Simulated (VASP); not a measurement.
# MoS2 (P-3m1) in VASP: vibrations by perturbation theory with PBEsol

Aim: the vibrations by perturbation theory of MoS2 with PBEsol.

All numbers are computed with VASP 6.6.1; they aren't measurements. Logs are shortened: lines on timing, memory, paths and dates and some standing lists are left out, and cuts for length are marked.

### Step 1. The cell of the first run

The structure is trigonal, space group P-3m1 (No. 164). Conventional cell: a = 3.227 Å, b = 3.227 Å, c = 6.312 Å, α = 90.00°, β = 90.00°, γ = 120.00°. Mo (site symmetry -3m) has 6 S at 2.42 Å and 6 Mo at 3.23 Å within 3.3 Å. Within 3.3 Å of S (site symmetry 3m) lie 3 Mo at 2.42 Å and 6 S at 3.23 Å.

### Step 2. Vibrations by perturbation theory, PBEsol

File INCAR:

```
SYSTEM = MoS2
ALGO     = Normal         ! electronic algorithm
EDIFF    = 1E-8           ! SCF threshold, eV
ENCUT    = 520            ! plane-wave cutoff, eV
GGA      = PS             ! functional
IBRION   = 8              ! ionic algorithm
ISIF     = 2              ! what is computed and relaxed
ISMEAR   = -1             ! smearing method
LASPH    = .TRUE.         ! aspherical terms in the spheres
LCHARG   = .FALSE.        ! write CHGCAR
LREAL    = .FALSE.        ! projectors in reciprocal space
LWAVE    = .FALSE.        ! write WAVECAR
NBANDS   = 20             ! bands
NELM     = 80             ! most SCF steps
NSW      = 1              ! ionic steps
PREC     = Accurate       ! precision mode
SIGMA    = 0.05           ! smearing width, eV
```

File KPOINTS:

```
k-points
0
G
  8 8 4
  0 0 0
```

File POSCAR:

```
MoS2
1.0
    3.2274645616      0.0000000000      0.0000000000
   -1.6137322808      2.7950663001      0.0000000000
    0.0000000000      0.0000000000      6.3124734200
Mo S
1 2
Direct
    0.0000000000      0.0000000000      0.5000000000
    0.6666666667      0.3333333333      0.7446806800
    0.3333333333      0.6666666667      0.2553193200
```

Potentials or basis: VASP PAW PBE potentials, release 64 (Mo_sv, S).

Command:

```console
cat potpaw_PBE.64/Mo_sv/POTCAR potpaw_PBE.64/S/POTCAR > POTCAR
mpirun -np 1 vasp_std > vasp.out
```

OUTCAR:

```text
SYSTEM = MoS2
   EDIFF = 1E-8
   ENCUT = 520
   GGA = PS
   IBRION = 8
   ISIF = 2
   ISMEAR = -1
   LASPH = .TRUE.
   LREAL = .FALSE.
   NELM = 80
   NSW = 1
   PREC = Accurate

 ion  position               nearest neighbor table
   1  0.000  0.000  0.500-   2 2.42   3 2.42   3 2.42   2 2.42   2 2.42   3 2.42
   2  0.667  0.333  0.745-   1 2.42   1 2.42   1 2.42
   3  0.333  0.667  0.255-   1 2.42   1 2.42   1 2.42

  LATTYP: Found a hexagonal cell.
 ALAT       =     3.2274645616
 C/A-ratio  =     1.9558614199

  Lattice vectors:

 A1 = (   3.2274645616,   0.0000000000,   0.0000000000)
 A2 = (  -1.6137322808,   2.7950663001,   0.0000000000)
 A3 = (   0.0000000000,   0.0000000000,   6.3124734200)

Analysis of symmetry for initial positions (statically):
=====================================================================
 Subroutine PRICEL returns:
 Original cell was already a primitive cell.

 Routine SETGRP: Setting up the symmetry group for a
 hexagonal supercell.

 Subroutine GETGRP returns: Found 12 space group operations
 (whereof 12 operations were pure point group operations)
 out of a pool of 24 trial point group operations.

The static configuration has the point symmetry D_3d.

Analysis of symmetry for dynamics (positions and initial velocities):
=====================================================================
 Subroutine PRICEL returns:
 Original cell was already a primitive cell.

 Routine SETGRP: Setting up the symmetry group for a
 hexagonal supercell.

 Subroutine GETGRP returns: Found 12 space group operations
 (whereof 12 operations were pure point group operations)
 out of a pool of 24 trial point group operations.

The dynamic configuration has the point symmetry D_3d.

 Subroutine INISYM returns: Found 12 space group operations
 (whereof 12 operations are pure point group operations),
 and found     1 'primitive' translations

----------------------------------------------------------------------------------------

                                     Primitive cell

  volume of cell :      56.9447

  direct lattice vectors                    reciprocal lattice vectors
     3.227464562  0.000000000  0.000000000     0.309840737  0.178886633  0.000000000
    -1.613732281  2.795066300  0.000000000     0.000000000  0.357773266  0.000000000
     0.000000000  0.000000000  6.312473420     0.000000000  0.000000000  0.158416509

  length of vectors
     3.227464562  3.227464562  6.312473420     0.357773266  0.357773266  0.158416509

  position of ions in fractional coordinates (direct lattice)
     0.000000000  0.000000000  0.500000000
     0.666666667  0.333333333  0.744680680
     0.333333333  0.666666667  0.255319320

  ion indices of the primitive-cell ions
   primitive index   ion index
                 1           1
                 2           2
                 3           3

----------------------------------------------------------------------------------------

 KPOINTS: k-points

Automatic generation of k-mesh.
 Grid dimensions read from file:
 generate k-points for:    8    8    4

[... 90 lines left out ...]
   AEXX    =    0.0000 exact exchange contribution
   IVDW    =     0    specifies the selected vdW correction
   LEPSILON=     F    determine dielectric tensor
   LRPA    =     F    only Hartree local field effects (RPA)
 non-spin polarized calculation
  energy-cutoff  :      520.00
  volume of cell :       56.94
 maximum number of plane-waves:      1552
   NGX = 13   NGY = 13   NGZ = 23

--------------------------------------- Ionic step        1  -------------------------------------------

 number of electron      26.0000001 magnetization

 Free energy of the ion-electron system (eV)
  ---------------------------------------------------
  ext. energy  EPLUGINS =         0.00000000
  ---------------------------------------------------
  free energy    TOTEN  =       -22.56593941 eV

  energy without entropy =      -22.55353532  energy(sigma->0) =      -22.55973736

 E-fermi :   6.8383     XC(G=0): -10.6249

 val. band max:        6.8246910067   @ k =   0.2500   0.2500   0.5000
 cond. band min:       6.8569566430   @ k =   0.1250   0.0000   0.0000
 fundamental gap:      0.0322656363
 Fermi energy:         6.8383059775

 k-point     1 :       0.0000    0.0000    0.0000
  band No.  band energies     occupation
      1     -54.8483      2.00000
      2     -28.9105      2.00000
      3     -28.8825      2.00000
      4     -28.8825      2.00000
      5      -7.9886      2.00000
      6      -6.5261      2.00000
[... 541 lines left out ...]
     19      14.1058      0.00000
     20      15.5650      0.00000

 [... further k-points ...]

------------------------ aborting loop because EDIFF is reached ----------------------------------------

  FORCE on cell =-STRESS in cart. coord.  units (eV):
  Direction    XX          YY          ZZ          XY          YZ          ZX
  --------------------------------------------------------------------------------------
  -------------------------------------------------------------------------------------
  Total       -1.5902358     -1.5902358     -0.4191144     -0.0000000      0.0000000      0.0000000
  in kB      -44.7423669    -44.7423669    -11.7920697     -0.0000000      0.0000000      0.0000000
  external PRESSURE =     -33.7589345 kB  Pullay stress =       0.0000000 kB

 VOLUME and BASIS-vectors are now :
 -----------------------------------------------------------------------------
  energy-cutoff  :      520.00
  volume of cell :       56.94
      direct lattice vectors                 reciprocal lattice vectors
     3.227464562  0.000000000  0.000000000     0.309840737  0.178886633  0.000000000
    -1.613732281  2.795066300  0.000000000     0.000000000  0.357773266  0.000000000
     0.000000000  0.000000000  6.312473420     0.000000000  0.000000000  0.158416509

 POSITION                                       TOTAL-FORCE (eV/Angst)
 -----------------------------------------------------------------------------------
      0.00000      0.00000      3.15624         0.000000      0.000000      0.000000
      1.61373      0.93169      4.70078         0.000000      0.000000      0.013769
     -0.00000      1.86338      1.61170        -0.000000     -0.000000     -0.013769
 -----------------------------------------------------------------------------------
    total drift:                                0.000000     -0.000000      0.000000

  FREE ENERGIE OF THE ION-ELECTRON SYSTEM (eV)
  ---------------------------------------------------
  free  energy   TOTEN  =       -22.5659394105 eV

  energy  without entropy=      -22.5535353167  energy(sigma->0) =      -22.55973736

[... ionic steps 2 to 3 ...]

--------------------------------------- Ionic step        4  -------------------------------------------

------------------------ aborting loop because EDIFF is reached ----------------------------------------
[... 11 lines left out ...]
[... ionic steps 8 to 8 ...]

--------------------------------------- Ionic step        9  -------------------------------------------

 Free energy of the ion-electron system (eV)
  ---------------------------------------------------
  ---------------------------------------------------
  free energy    TOTEN  =        -0.13241793 eV

  energy without entropy =       -0.13241558

------------------------ aborting loop because EDIFF is reached ----------------------------------------

 INTERNAL STRAIN TENSOR  FOR ION    2  DIRECTION 3   (eV/Angst):
 -----------------------------------------------------------------------------
   -12.17521  0.00000  0.00000
    -0.00000-12.17521  0.00000
     0.00000  0.00000-22.97175

 INTERNAL STRAIN TENSOR FOR ION    3 for displacements in x,y,z  (eV/Angst):
          X           Y           Z          XY          YZ          ZX
  --------------------------------------------------------------------------------
  x     0.00000    -0.00000     0.00000     4.05552     0.00000    10.71434
  y     4.05552    -4.05552     0.00000     0.00000    12.23924     0.00000
  z    12.17521    12.17521    22.97175     0.00000     0.00000     0.00000

 SECOND DERIVATIVES (NOT SYMMETRIZED)
 ------------------------------------
               1X          1Y          1Z          2X          2Y          2Z          3X          3Y          3Z
  1X    -6.245032    0.000000    0.000000    3.122516    0.000000    0.000000    3.122516    0.000000    0.000000
  1Y     0.000000   -6.245032    0.000000    0.000000    3.122516    0.000000    0.000000    3.122516    0.000000
  1Z    -0.000000    0.000000  -21.422960   -0.000000    0.000000   10.711480   -0.000000    0.000000   10.711480
  2X     3.128715    0.000000    0.000000   -5.425725    0.000000    0.000000    2.297010    0.000000    0.000000
  2Y     0.000000    3.128715    0.000000    0.000000   -5.425725    0.000000    0.000000    2.297010    0.000000
  2Z     0.000000    0.000000   10.731606    0.000000   -0.000000  -12.855574   -0.000000   -0.000000    2.123967
  3X     3.128715    0.000000    0.000000    2.297010    0.000000    0.000000   -5.425725    0.000000    0.000000
  3Y     0.000000    3.128715    0.000000    0.000000    2.297010    0.000000    0.000000   -5.425725    0.000000
  3Z     0.000000    0.000000   10.731606   -0.000000   -0.000000    2.123967    0.000000   -0.000000  -12.855574

 Eigenvectors and eigenvalues of the dynamical matrix
 ----------------------------------------------------

   1 f  =   11.677647 THz    73.372821 2PiTHz  389.524383 cm-1    48.294847 meV
             X         Y         Z           dx          dy          dz
      0.000000  0.000000  3.156237     0.000000    0.000000   -0.632609
      1.613732  0.931689  4.700777     0.000000    0.000000    0.547634
     -0.000000  1.863378  1.611696    -0.000000   -0.000000    0.547634
[... 43 lines left out ...]
   9 f/i=    0.005370 THz     0.033741 2PiTHz    0.179126 cm-1     0.022209 meV
             X         Y         Z           dx          dy          dz
      0.000000  0.000000  3.156237    -0.000000    0.000000   -0.774471
      1.613732  0.931689  4.700777    -0.000000    0.000000   -0.447322
     -0.000000  1.863378  1.611696    -0.000000    0.000000   -0.447322

--------------------------------------------------------------------------------------------------------

 ELASTIC MODULI CONTR FROM IONIC RELAXATION (kBar)
 Direction    XX          YY          ZZ          XY          YZ          ZX
 --------------------------------------------------------------------------------
 XX        -676.6961   -437.0123  -1050.6528      0.0000   -361.6736      0.0000
 YY        -437.0123   -676.6961  -1050.6528      0.0000    361.6736      0.0000
 ZZ       -1050.6528  -1050.6528  -1982.3346      0.0000      0.0000      0.0000
 XY           0.0000      0.0000      0.0000   -119.8419     -0.0000   -316.6124
 YZ        -361.6736    361.6736      0.0000     -0.0000  -1091.5030     -0.0000
 ZX           0.0000      0.0000      0.0000   -316.6124     -0.0000   -836.4640
 --------------------------------------------------------------------------------
```

Wall time 5.3 min (1 thread of Intel Xeon 6975P-C (Granite Rapids), shared host); peak memory 0.42 GiB.

What came out:

| Quantity | Value |
| --- | --- |
| Highest phonon frequency at Γ, LO-TO splitting left out | 390 cm⁻¹ |

Phonon frequencies in cm⁻¹ (negative: imaginary):
| q point | frequencies |
| --- | --- |
| (0.000, 0.000, 0.000) | 0 0 0 210 210 256 256 356 390 |

Caveat: the cell stands under pressure or tension, which shifts response properties; the PAW data sets were made with another functional, which shifts forces and pressure a little; this functional lacks dispersion, which binds layers or chains, so the pressure and a relaxed spacing across them are unreliable.
